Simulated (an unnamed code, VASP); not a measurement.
# InO5 in VASP and in the unnamed code

File INCAR:

```
PREC     = Accurate       # precision mode
ENCUT    = 600            # plane-wave cutoff, eV
EDIFF    = 1E-6           # SCF threshold, eV
ISMEAR   = 0              # smearing method
SIGMA    = 0.1            # smearing width, eV
LREAL    = False          # projectors in reciprocal space
LASPH    = True           # aspherical terms in the spheres
NELM     = 150            # most SCF steps
ALGO     = Normal         # electronic algorithm
ISIF     = 3              # what is computed and relaxed
LWAVE    = False          # write WAVECAR
LCHARG   = False          # write CHGCAR
ISPIN    = 2              # spin polarisation
MAGMOM   = 0 1.01 1.01 1.01 1.01 1.01 # initial moments
LORBIT   = 11             # projections on sites
GGA      = PE             # functional
IBRION   = 2              # ionic algorithm
NSW      = 90             # ionic steps
EDIFFG   = -0.04          # ionic threshold
```

File KPOINTS:

```
Automatic mesh
0
Gamma
  6 6 6
```

File POSCAR:

```
InO5
1.0
    0.0000000000      3.1015064670      3.1015064670
    3.1015064670      0.0000000000      3.1015064670
    3.1015064670      3.1015064670      0.0000000000
In O
1 5
Direct
    0.0000000000      0.0000000000      0.0000000000
    0.6250347284      0.6250347284      0.6250347284
    0.1248958149      0.6250347284      0.6250347284
    0.6250347284      0.6250347284      0.1248958149
    0.6250347284      0.1248958149      0.6250347284
    0.2500000000      0.2500000000      0.2500000000
```

Input for the unnamed code:

```yaml
crystal:
  lattice:
    - [0.0, 3.101506467, 3.101506467]
    - [3.101506467, 0.0, 3.101506467]
    - [3.101506467, 3.101506467, 0.0]
  atoms:
    - { symbol: In, position: [0.0, 0.0, 0.0] }
    - { symbol: O, position: [0.6250347284, 0.6250347284, 0.6250347284], spin: 1.01 }
    - { symbol: O, position: [0.1248958149, 0.6250347284, 0.6250347284], spin: 1.01 }
    - { symbol: O, position: [0.6250347284, 0.6250347284, 0.1248958149], spin: 1.01 }
    - { symbol: O, position: [0.6250347284, 0.1248958149, 0.6250347284], spin: 1.01 }
    - { symbol: O, position: [0.25, 0.25, 0.25], spin: 1.01 }
basis:
  ecutwfc: 420
kpoints:
  mp_grid: { grid: [6, 6, 6] }
hamiltonian:
  xc: pbe
scf:
  occupations: { method: gaussian, width: 0.1 }
  lower_state_search: "off"
output:
  forces: true
  stress: true
  eigenvalues: true
  populations: true
magnetization:
  spin_polarized: true
relax:
  adjacent_minimum: "off"
  f_tol: 0.04
  max_steps: 70
  cell: { stress_tol: 0.4 }
```

Change from the starting cell: species swapped into the ErCu5 type (F-43m, No. 216).

Alike in both runs: task relaxation of cell and atoms; functional PBE; k mesh 6 × 6 × 6; occupations gaussian, width 0.1 eV; collinear spin.

```csv
,VASP,unnamed code
version,VASP 6.6.1,unnamed code
potentials or method,"VASP PAW PBE potentials, release 64 (In_d, O)","scalar-relativistic, plane waves, PAW"
plane-wave cutoff (eV),600,420
valence electrons in the cell,43,43
```

```tsv
	VASP	unnamed code	unnamed code less VASP
gap on the k mesh at the Fermi level, each at its own relaxed structure (eV)	none	none	-
net moment per atom (μB)	0.49	0.49	+0.002
size of the moment on the site where the two differ most (μB)	1.05	1.23	+0.176
relaxed volume (Å³/atom)	9.68	9.73	+0.047
relaxed length of the cell vector where the two differ most in proportion (Å)	4.347	4.354	+0.0070
```

Site moments also hang on the region over which each program counts them. A gap of «none» marks a metal or a gap that the smearing closes.

Run times:

|  | VASP | unnamed code |
| --- | --- | --- |
| wall time | not given | 17 s |
| run on | 1 core | 1 thread |
| processor | Intel Xeon 6975P-C (Granite Rapids) | Arm Neoverse V2 |
| launch command | `mpirun -np 1 vasp_std > vasp.out` | `dft run input.yaml --threads 1 --pin off --max-ram 2560MiB --backend cpu --events-out ev --progress --plain --runs-dir out` |

Each time is that of a single run on a host shared with other jobs, which can slow it. The unnamed code's time covers its whole relaxation, of 3 steps. The unnamed code was a development build. These times show the scale of the cost.
